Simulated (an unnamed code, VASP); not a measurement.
Gd: VASP beside the unnamed code

File INCAR:

```
SYSTEM = Gd
PREC = Accurate ; ENCUT = 690
EDIFF = 1E-6 ; ISMEAR = 0
SIGMA = 0.05 ; LREAL = .False.
LASPH = .True. ; NELM = 300
ALGO = All ; ISIF = 2
LWAVE = .False. ; LCHARG = .True.
GGA = PE ; LVHAR = .True.
NBANDS = 15 ; GGA_COMPAT = .False.
LMAXMIX = 6 ; ISEARCH = 1
KPAR = 4
```

File KPOINTS:

```
regular mesh
0
Gamma
  14 14 14
  0 0 0
```

Contents of POSCAR:

```
Gd
1.0
   -2.0232459258      2.0232459258      2.0232459258
    2.0232459258     -2.0232459258      2.0232459258
    2.0232459258      2.0232459258     -2.0232459258
Gd
1
Direct
    0.0000000000      0.0000000000      0.0000000000
```

Input for the unnamed code:

```yaml
crystal:
  lattice:
    - [-2.0232459258, 2.0232459258, 2.0232459258]
    - [2.0232459258, -2.0232459258, 2.0232459258]
    - [2.0232459258, 2.0232459258, -2.0232459258]
  atoms:
    - { symbol: Gd, position: [0.0, 0.0, 0.0] }
basis:
  ecutwfc: 420
  ecutrho_ratio: 4
kpoints:
  mp_grid: { grid: [14, 14, 14] }
hamiltonian:
  xc: pbe
scf:
  occupations: { method: gaussian, width: 0.05 }
output:
  forces: true
  stress: true
  eigenvalues: true
```

Alike in both runs: task single point; functional PBE; k mesh 14 × 14 × 14; occupations gaussian, width 0.05 eV; no spin polarisation.

|  | VASP | unnamed code |
| --- | --- | --- |
| version | VASP 6.6.1 | unnamed code |
| potentials or method | VASP PAW PBE potentials, release 64 (Gd) | scalar-relativistic, plane waves, PAW |
| plane-wave cutoff (eV) | 690 | 420 |
| valence electrons in the cell | 18 | 18 |

|  | VASP | unnamed code | unnamed code less VASP |
| --- | --- | --- | --- |
| gap on the k mesh at the Fermi level (eV) | none | none | - |
| pressure (GPa) | -3.0 | -3.0 | -0.03 |

A gap of «none» marks a metal or a gap that the smearing closes. With one functional, cell and mesh, what is left measures potentials, basis and numerics.

Spin-orbit coupling is off throughout.
